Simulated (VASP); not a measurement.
# Nb (P6_3/mmc) in VASP: a series of runs, part 2 of 2

VASP 6.6.1.

## (3) Relaxation of cell and atoms, PBE, target pressure 55 GPa, at which the enthalpy is minimised

This run uses another cell than the first one, of 14.96 Å³/atom.

Input file INCAR:

```
ALGO = Normal
EDIFF = 1E-6
EDIFFG = -0.005
ENCUT = 600
GGA = PE
IBRION = 2
ISIF = 3
ISMEAR = -1
LASPH = True
LCHARG = False
LREAL = False
LWAVE = False
NELM = 60
NSW = 60
PREC = Accurate
PSTRESS = 550.0
SIGMA = 0.05
```

Input file KPOINTS:

```
k-points
0
Gamma
  16 16 9
```

Input file POSCAR:

```
Nb
1.0
    2.7732844912      0.0000000000      0.0000000000
   -1.3866422456      2.4017348213      0.0000000000
    0.0000000000      0.0000000000      4.4927208758
Nb
2
Direct
    0.3333333333      0.6666666667      0.2500000000
    0.6666666667      0.3333333333      0.7500000000
```

Potentials or basis: VASP PAW PBE potentials, release 64 (Nb_sv).

On the command line:

```bash
$ cat potpaw_PBE.64/Nb_sv/POTCAR > POTCAR
$ mpirun -np 1 vasp_std > vasp.out
```

OUTCAR:

```text
EDIFF = 1E-6
   EDIFFG = -0.005
   ENCUT = 600
   GGA = PE
   IBRION = 2
   ISIF = 3
   ISMEAR = -1
   LASPH = True
   LREAL = False
   NELM = 60
   NSW = 60
   PREC = Accurate
   PSTRESS = 550.0

 ion  position               nearest neighbor table
   1  0.333  0.667  0.250-   2 2.76   2 2.76   2 2.76   2 2.76   2 2.76   2 2.76
   2  0.667  0.333  0.750-   1 2.76   1 2.76   1 2.76   1 2.76   1 2.76   1 2.76

  LATTYP: Found a hexagonal cell.
 ALAT       =     2.7732844912
 C/A-ratio  =     1.6200000000

  Lattice vectors:

 A1 = (   2.7732844912,   0.0000000000,   0.0000000000)
 A2 = (  -1.3866422456,   2.4017348213,   0.0000000000)
 A3 = (   0.0000000000,   0.0000000000,   4.4927208758)

Analysis of symmetry for initial positions (statically):
=====================================================================
 Subroutine PRICEL returns:
 Original cell was already a primitive cell.

 Routine SETGRP: Setting up the symmetry group for a
 hexagonal supercell.

 Subroutine GETGRP returns: Found 24 space group operations
 (whereof 12 operations were pure point group operations)
 out of a pool of 24 trial point group operations.

The static configuration has the point symmetry D_3d.
 The point group associated with its full space group is D_6h.

Analysis of symmetry for dynamics (positions and initial velocities):
=====================================================================
 Subroutine PRICEL returns:
 Original cell was already a primitive cell.

 Routine SETGRP: Setting up the symmetry group for a
 hexagonal supercell.

 Subroutine GETGRP returns: Found 24 space group operations
 (whereof 12 operations were pure point group operations)
 out of a pool of 24 trial point group operations.

The dynamic configuration has the point symmetry D_3d.
 The point group associated with its full space group is D_6h.

 Subroutine INISYM returns: Found 24 space group operations
 (whereof 12 operations are pure point group operations),
 and found     1 'primitive' translations

----------------------------------------------------------------------------------------

                                     Primitive cell

  volume of cell :      29.9246

  direct lattice vectors                    reciprocal lattice vectors
     2.773284491  0.000000000  0.000000000     0.360583273  0.208182850  0.000000000
    -1.386642246  2.401734821  0.000000000     0.000000000  0.416365700  0.000000000
     0.000000000  0.000000000  4.492720876     0.000000000  0.000000000  0.222582268

  length of vectors
     2.773284491  2.773284491  4.492720876     0.416365700  0.416365700  0.222582268

  position of ions in fractional coordinates (direct lattice)
     0.333333333  0.666666667  0.250000000
     0.666666667  0.333333333  0.750000000

  ion indices of the primitive-cell ions
   primitive index   ion index
                 1           1
                 2           2

[... 55 lines left out ...]
   total plane-waves  NPLWV =  20736
   dimension x,y,z NGX =    24 NGY =   24 NGZ =   36
   dimension x,y,z NGXF=    48 NGYF=   48 NGZF=   72
   ions per type =               2
   NGX,Y,Z   is equivalent  to a cutoff of  14.39, 14.39, 13.32 a.u.
   NGXF,Y,Z  is equivalent  to a cutoff of  28.77, 28.77, 26.64 a.u.
 SYSTEM =  unknown system
   PREC   = accura    normal or accurate (medium, high low for compatibility)
   ISTART =      0    job   : 0-new  1-cont  2-samecut
   ICHARG =      2    charge: 1-file 2-atom 10-const
   ISPIN  =      1    spin polarized calculation?
   LNONCOLLINEAR =      F non collinear calculations
   LSORBIT =      F    spin-orbit coupling
   LASPH  =      T    aspherical Exc in radial PAW
   ENCUT  =  600.0 eV  44.10 Ry    6.64 a.u.   5.54  5.54  8.97*2*pi/ulx,y,z
   NELM   =     60;   NELMIN=  2; NELMDL= -5     # of ELM steps
   EDIFF  = 0.1E-05   stopping-criterion for ELM
   LREAL  =      F    real-space projection
   EDIFFG = -.5E-02   stopping-criterion for IOM
   NSW    =     60    number of steps for IOM
   IBRION =      2    ionic relax: 0-MD 1-quasi-New 2-CG
   NFREE  =      1    steps in history (QN), initial steepest desc. (CG)
   ISIF   =      3    stress and relaxation
   ISYM   =      2    0-nonsym 1-usesym 2-fastsym
   POTIM  = 0.5000    time-step for ionic-motion
   TEBEG  =    0.0;   TEEND  =   0.0 temperature during run
   PSTRESS=  550.0 pullay stress
   NELECT =      26.0000    total number of electrons
   NUPDOWN=      -1.0000    fix difference up-down
   EMIN   =  10.00;   EMAX   =-10.00  energy-range for DOS
   EFERMI =   0.00;   METHOD = LEGACY
   ISMEAR =    -1;   SIGMA  =   0.05  broadening in eV -4-tet -1-fermi 0-gaus
   EFERMI_NEDOS =   21; number of points for ismear=-14 and -15
   IALGO  =     38    algorithm
   IMIX   =      4    mixing-type and parameters
     AMIX     =   0.40;   BMIX     =  1.00
     AMIX_MAG =   1.60;   BMIX_MAG =  1.00
  volume/ion in A,a.u.               =      14.96       100.97
  Fermi-wavevector in a.u.,A,eV,Ry     =   1.562151  2.952037 33.202506  2.440315
  Thomas-Fermi vector in A             =   2.665111
   LORBIT       =      0    0 simple, 1 ext, 2 COOP (PROOUT), +10 PAW based schemes
   GGA     = PE    functional components
   LHFCALC =     F    Hartree Fock is set to
   AEXX    =    0.0000 exact exchange contribution
   IVDW    =     0    specifies the selected vdW correction
   LEPSILON=     F    determine dielectric tensor
   LRPA    =     F    only Hartree local field effects (RPA)
 conjugate gradient relaxation of ions
 non-spin polarized calculation
  energy-cutoff  :      600.00
  volume of cell :       29.92
 maximum number of plane-waves:      1026
 NGX is ok and might be reduce to    24

--------------------------------------- Ionic step        1  -------------------------------------------

 number of electron      26.0000002 magnetization

 Free energy of the ion-electron system (eV)
  ---------------------------------------------------
  ext. energy  EPLUGINS =         0.00000000
  ---------------------------------------------------
  free energy    TOTEN  =       -18.70227569 eV

  energy without entropy =      -18.68239289  energy(sigma->0) =      -18.69233429

------------------------ aborting loop because EDIFF is reached ----------------------------------------

  FORCE on cell =-STRESS in cart. coord.  units (eV):
  Direction    XX          YY          ZZ          XY          YZ          ZX
  --------------------------------------------------------------------------------------
  -------------------------------------------------------------------------------------
  Total        9.1866829      9.1866829     11.3404988     -0.0000000     -0.0000000      0.0000000
  in kB      491.8587421    491.8587421    607.1749175     -0.0000000     -0.0000000      0.0000000
  external PRESSURE =     -19.7025327 kB  Pullay stress =     550.0000000 kB
[... 97 lines left out ...]
  energy  without entropy=      -18.2061392415  energy(sigma->0) =      -18.21393284

  enthalpy is  TOTEN    =        -8.4814941086 eV   P V=        9.7402323296

[... ionic steps 4 to 22 ...]

--------------------------------------- Ionic step       23  -------------------------------------------

 number of electron      26.0000002 magnetization

------------------------ aborting loop because EDIFF is reached ----------------------------------------
[... 71 lines left out ...]
--------------------------------------- Ionic step       25  -------------------------------------------

 number of electron      26.0000002 magnetization

 Free energy of the ion-electron system (eV)
  ---------------------------------------------------
  ext. energy  EPLUGINS =         0.00000000
  ---------------------------------------------------
  free energy    TOTEN  =       -18.76578526 eV

  energy without entropy =      -18.74890516  energy(sigma->0) =      -18.75734521

 E-fermi :  14.5510     XC(G=0): -13.5103

 val. band max:       14.5502520542   @ k =   0.3125  -0.0000   0.1111
 cond. band min:      14.5643548154   @ k =   0.2500   0.1250   0.1111
 fundamental gap:      0.0141027611
 Fermi energy:        14.5509605466

 k-point     1 :       0.0000    0.0000    0.0000
  band No.  band energies     occupation
      1     -40.1721      2.00000
      2     -39.8366      2.00000
      3     -17.1449      2.00000
      4     -15.1684      2.00000
      5     -14.9075      2.00000
      6     -14.9075      2.00000
[... 457 lines left out ...]
      4     -16.6326      2.00000
      5     -16.2769      2.00000
      6     -15.7194      2.00000
[... 9 lines left out ...]
     16      16.6842      0.00000
     17      19.3925      0.00000

 [... further k-points ...]

------------------------ aborting loop because EDIFF is reached ----------------------------------------

  FORCE on cell =-STRESS in cart. coord.  units (eV):
  Direction    XX          YY          ZZ          XY          YZ          ZX
  --------------------------------------------------------------------------------------
  -------------------------------------------------------------------------------------
  Total       10.2028412     10.2028412     10.2176188      0.0000000     -0.0000000      0.0000000
  in kB      549.5433349    549.5433349    550.3392825      0.0000000     -0.0000000      0.0000000
  external PRESSURE =      -0.1913493 kB  Pullay stress =     550.0000000 kB
[... 21 lines left out ...]
  energy  without entropy=      -18.7489051638  energy(sigma->0) =      -18.75734521

  enthalpy is  TOTEN    =        -8.5544656002 eV   P V=       10.2113196647

 reached required accuracy - stopping structural energy minimisation
```

OSZICAR:

```text
N       E                     dE             d eps       ncg     rms          rms(c)
DAV:   1     0.352966671763E+03    0.35297E+03   -0.16777E+04  5100   0.184E+03
DAV:   2     0.598813763442E+01   -0.34698E+03   -0.34308E+03  6016   0.687E+02
[... 170 lines left out ...]
DAV:   2    -0.187669143523E+02   -0.30974E-07   -0.65582E-08  2583   0.434E-03
  24 F= -.85544652E+01 E0= -.85460246E+01  d E =-.798724E-06
       N       E                     dE             d eps       ncg     rms          rms(c)
DAV:   1    -0.187657885880E+02    0.11257E-02   -0.13755E-04  5689   0.161E-01    0.145E-02
DAV:   2    -0.187657859852E+02    0.26028E-05   -0.10033E-05  6243   0.409E-02    0.611E-03
DAV:   3    -0.187657849100E+02    0.10752E-05   -0.32576E-06  3824   0.211E-02    0.404E-03
DAV:   4    -0.187657852649E+02   -0.35488E-06   -0.61664E-07  2653   0.111E-02
  25 F= -.85544656E+01 E0= -.85460255E+01  d E =-.397632E-06
```

It took 11 min on 1 thread of Intel Xeon Platinum 8375C at 2.90GHz (Ice Lake), shared host; peak memory 0.22 GiB.

Results:

```
Free energy                                                : -18.7658 eV
Relaxed volume                                             : 14.87 Å³/atom
Relaxed cell                                               : a = 2.673 Å, b = 2.673 Å, c = 4.808 Å, α = 90.00°, β = 90.00°, γ = 120.00°
Space group after relaxing (to 0.1 Å)                      : P6_3/mmc (No. 194)
Energy change on relaxing (the run minimises the enthalpy) : -31.8 meV/atom
Ionic steps                                                : 25
Pressure after relaxing                                    : 55.0 GPa
Band gap on the k mesh                                     : zero (bands 13 and 14 overlap by 3.01 eV)
```

Stress tensor (GPa, compression positive):
```
54.95  0.00  0.00
 0.00 54.95  0.00
 0.00  0.00 55.03
```

Step by step:
| step | energy change (eV) | largest force (eV/Å) | pressure (GPa) | volume (Å³) |
| --- | --- | --- | --- | --- |
| 1 | 0.0000 | 0.0000 | 53.03 | 29.92 |
| 2 | 0.2163 | 0.0000 | 62.37 | 29.11 |
| 3 | 0.4805 | 0.0000 | 72.38 | 28.37 |
| 4 | 0.3027 | 0.0000 | 65.87 | 28.83 |
| 5 | 0.2629 | 0.0000 | 65.20 | 28.90 |
| 6 | 0.1961 | 0.0000 | 63.58 | 29.05 |
| 7 | 0.2039 | 0.0000 | 63.80 | 29.03 |
| 8 | 0.1023 | 0.0000 | 60.52 | 29.29 |
| 9 | -0.0599 | 0.0000 | 55.13 | 29.74 |
| 10 | -0.0648 | 0.0000 | 55.06 | 29.75 |
| 11 | -0.0698 | 0.0000 | 54.90 | 29.76 |
| 12 | -0.0683 | 0.0000 | 54.82 | 29.76 |
| 13 | -0.0639 | 0.0000 | 54.99 | 29.75 |
| 14 | -0.0621 | 0.0000 | 55.03 | 29.74 |
| 15 | -0.0602 | 0.0000 | 55.09 | 29.74 |
| 16 | -0.0611 | 0.0000 | 55.09 | 29.74 |
| 17 | -0.0617 | 0.0000 | 55.13 | 29.74 |
| 18 | -0.0619 | 0.0000 | 55.09 | 29.74 |
| 19 | -0.0645 | 0.0000 | 55.04 | 29.75 |
| 20 | -0.0668 | 0.0000 | 54.96 | 29.76 |
| 21 | -0.0658 | 0.0000 | 54.91 | 29.75 |
| 22 | -0.0650 | 0.0000 | 54.95 | 29.75 |
| 23 | -0.0648 | 0.0000 | 54.94 | 29.75 |
| 24 | -0.0646 | 0.0000 | 54.96 | 29.75 |
| 25 | -0.0635 | 0.0000 | 54.98 | 29.75 |

Final structure:
```cif
data_structure
_symmetry_space_group_name_H-M 'P 1'
_symmetry_Int_Tables_number 1
_cell_length_a 2.6727
_cell_length_b 2.6727
_cell_length_c 4.8083
_cell_angle_alpha 90.000
_cell_angle_beta 90.000
_cell_angle_gamma 120.000
_cell_volume 29.75
loop_
_atom_site_label
_atom_site_type_symbol
_atom_site_fract_x
_atom_site_fract_y
_atom_site_fract_z
_atom_site_occupancy
Nb1 Nb 0.33333 0.66667 0.25000 1
Nb2 Nb 0.66667 0.33333 0.75000 1
```

Levels at points of the mesh, in eV from the Fermi level:
| k point | band 9 | band 10 | band 11 | band 12 | band 13 | band 14 | band 15 | band 16 | band 17 |
| --- | --- | --- | --- | --- | --- | --- | --- | --- | --- |
| (0.00, 0.00, 0.00) | -6.62 | -4.63 | -1.39 | 0.09 | 0.09 | 0.74 | 0.74 | 1.49 | 2.95 |
| (0.50, 0.00, 0.00) | -4.91 | -4.49 | -4.07 | -0.70 | 0.44 | 0.53 | 0.77 | 5.84 | 7.02 |

Caveat: the cell is relaxed towards a set pressure, so the run minimises the enthalpy, not the energy.
